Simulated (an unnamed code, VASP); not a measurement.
## PtSO in VASP and in the unnamed code

The input INCAR:

```
PREC = Accurate
ENCUT = 520
EDIFF = 1E-6
ISMEAR = -1
SIGMA = 0.02
LREAL = False
LASPH = True
NELM = 120
ALGO = Normal
ISIF = 2
LWAVE = False
LCHARG = True
LDIPOL = True
IDIPOL = 3
DIPOL = 0.5 0.5 0.305
GGA = PE
LELF = True
LVHAR = True
LVACPOTAV = True
NBANDS = 22
GGA_COMPAT = False
NELMDL = -8
```

Contents of KPOINTS:

```
regular mesh
0
Gamma
  12 12 1
```

The input POSCAR:

```
PtSO
1.0
    3.3419085959      0.0000000000      0.0000000000
   -1.6709542979      2.9231195186      0.0000000000
    0.0000000000      0.0000000000     29.5033824832
Pt O S
1 1 1
Direct
    0.3831051149      0.7662102299      0.3039261605
    0.5883674049      0.1767348098      0.3508237198
    0.6951941468      0.3903882937      0.2603994256
```

Input for the unnamed code:

```yaml
crystal:
  lattice:
    - [3.3419085959, 0.0, 0.0]
    - [-1.6709542979, 2.9231195186, 0.0]
    - [0.0, 0.0, 29.5033824832]
  atoms:
    - { symbol: Pt, position: [0.3831051149, 0.7662102299, 0.3039261605] }
    - { symbol: O, position: [0.5883674049, 0.1767348098, 0.3508237198] }
    - { symbol: S, position: [0.6951941468, 0.3903882937, 0.2603994256] }
  periodic: [true, true, false]
kpoints:
  mp_grid: { grid: [12, 12, 1] }
  band_path:
    path:
      - [0.0, 0.0, 0.0]
      - [0.5, 0.0, 0.0]
      - [0.3333333333, 0.3333333333, 0.0]
      - [0.2, 0.0, 0.0]
      - [0.0, 0.140625, 0.0]
    npoints: 1
hamiltonian:
  xc: pbe
scf:
  occupations: { method: fermi_dirac, width: 0.02 }
  n_extra_bands: 4
output:
  forces: true
  stress: true
  eigenvalues: true
  write_density: true
  write_potential: true
  elf: true
  volumetric_format: npy
```

Change from the starting cell: uniaxial_y strain +1.0%.

Alike in both runs: task single point; functional PBE; k mesh 12 × 12 × 1; occupations fermi-dirac, width 0.02 eV; no spin polarisation.

|  | VASP | unnamed code |
| --- | --- | --- |
| version | VASP 6.6.1 | unnamed code |
| potentials or method | VASP PAW PBE potentials, release 64 (Pt_sv_GW, O, S) | plane waves, PAW |
| plane-wave cutoff (eV) | 520 | 420 |
| valence electrons in the cell | 30 | 30 |

|  | VASP | unnamed code | unnamed code less VASP |
| --- | --- | --- | --- |
| rms of the force components (eV/Å) | 0.294 | 0.234 | -0.0605 |

Atom by atom the forces differ by 0.073 eV/Å (rms over components). The functional is the same, so the differences come from potentials, cutoffs and numerics. The unnamed code's warnings: xc potential rough in thin density.

Spin-orbit coupling is off throughout.

Run times:

- unnamed code: 11 s of wall time on 2 threads of an AMD EPYC 7R13 (Zen 3), started by `dft run input.yaml --threads 2 --pin off --max-ram 20275MiB --backend cpu --events-out ev --progress --plain --runs-dir out`.

Each run was timed once on a shared host, so it is rough. A run may also have computed things that aren't shown. The unnamed code was a development build.
